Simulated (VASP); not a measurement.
DyO:

```
CELL_PARAMETERS angstrom
2.77066 0.00000 0.00000
0.00000 2.77066 0.00000
0.00000 0.00000 2.77066
ATOMIC_POSITIONS crystal
Dy 0.00000 0.00000 0.00000
O 0.50000 0.50000 0.50000
```

Base run:

* Program: VASP 6.6.1
* Functional: LDA
* Potentials or basis: VASP PAW PBE potentials, release 64 (Dy, O)
* Cutoff: 600 eV
* k mesh: 7 × 7 × 7
* Occupations: gaussian, width 0.05 eV
* Spin: collinear spin, ferromagnetic start
* Starting moments: [4.99, 0.03] μB
* Hubbard terms: Dy f U = 1.0 eV

Its results: pressure 29.7 GPa; site moments Dy +4.41; O +0.02 μB.

The run is repeated on the same cell with these changes: moments at the start from [4.99, 0.03] to [5.57, 0.06]; fixed moment from none to 5.5 μB. What comes out?

Pressure 33.1 GPa; site moments Dy +5.24; O +0.04 μB.

Caveats: the magnetic or orbital state may not be the lowest; the cell stands under pressure; the PAW data sets were made with another functional, which shifts forces and pressure a little; the total moment is fixed, so each spin has its own Fermi level and the state may be an excited one (at least some runs).

Of two timed runs behind this (LDA+U single point; inputs of 2 atoms), the shorter took 19 s of wall time and the longer 24 s, on one MPI rank of Intel Xeon 8481C. Launch command: `mpirun -np 1 vasp_std > vasp.out`. The hosts were shared with other jobs, which can slow a run.
